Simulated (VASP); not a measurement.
VO2:

```
CELL_PARAMETERS angstrom
4.53000 0.00000 0.00000
0.00000 4.53000 0.00000
0.00000 0.00000 2.86900
ATOMIC_POSITIONS crystal
V 0.00000 0.00000 0.00000
V 0.50000 0.50000 0.50000
O 0.30500 0.30500 0.00000
O 0.19500 0.80500 0.50000
O 0.69500 0.69500 0.00000
O 0.80500 0.19500 0.50000
```

* Program: VASP 6.6.1
* Task: relaxation of cell and atoms
* Functional: LDA
* Potentials or basis: VASP PAW LDA potentials, release 64 (V_sv, O)
* Cutoff: 600 eV
* k mesh: 4 × 4 × 8
* Occupations: gaussian, width 0.1 eV
* Spin: collinear spin, ferromagnetic start
* Starting moments: [0.82, 0.82, 0.0, 0.0, 0.0, 0.0] μB

At the start: pressure -9.8 GPa; volume 9.81 Å³/atom.

How do energy, volume and symmetry change on relaxing?

Over 10 steps the energy falls by 29.0 meV/atom and the volume is 9.32 Å³/atom (-5.0 %); space group P4_2/mnm (No. 136, to 0.1 Å) before and after; moment 0.45 μB per cell.

Step by step:
```tsv
step	energy change (eV)	largest force (eV/Å)	pressure (GPa)	volume (Å³)
1	0.0000	0.4772	-9.84	58.87
2	-0.0499	0.6474	12.97	53.88
3	-0.1076	0.5562	1.33	55.97
4	-0.1086	0.5659	2.57	55.72
5	-0.1653	0.0210	1.29	55.69
6	-0.1680	0.1257	0.97	55.67
7	-0.1735	0.0169	-0.95	56.11
8	-0.1736	0.0296	-0.73	56.06
9	-0.1734	0.0610	0.83	55.79
10	-0.1740	0.0110	-0.02	55.94
```

Final structure:
```cif
data_structure
_symmetry_space_group_name_H-M 'P 1'
_symmetry_Int_Tables_number 1
_cell_length_a 4.5272
_cell_length_b 4.5272
_cell_length_c 2.7293
_cell_angle_alpha 90.000
_cell_angle_beta 90.000
_cell_angle_gamma 90.000
_cell_volume 55.94
loop_
_atom_site_label
_atom_site_type_symbol
_atom_site_fract_x
_atom_site_fract_y
_atom_site_fract_z
_atom_site_occupancy
V1 V 0.00000 0.00000 0.00000 1
V2 V 0.50000 0.50000 0.50000 1
O1 O 0.29722 0.29722 0.00000 1
O2 O 0.20278 0.79722 0.50000 1
O3 O 0.70278 0.70278 0.00000 1
O4 O 0.79722 0.20278 0.50000 1
```

Caveat: a moment this small can come from the mesh or the smearing.

Run time: the LDA cell relaxation behind this (6 atoms in its input) took 16 min of wall time on one MPI rank of Intel Xeon 6975P-C (Granite Rapids). Command: `mpirun -np 1 vasp_std > vasp.out`. The host was shared with other jobs, which can slow a run.
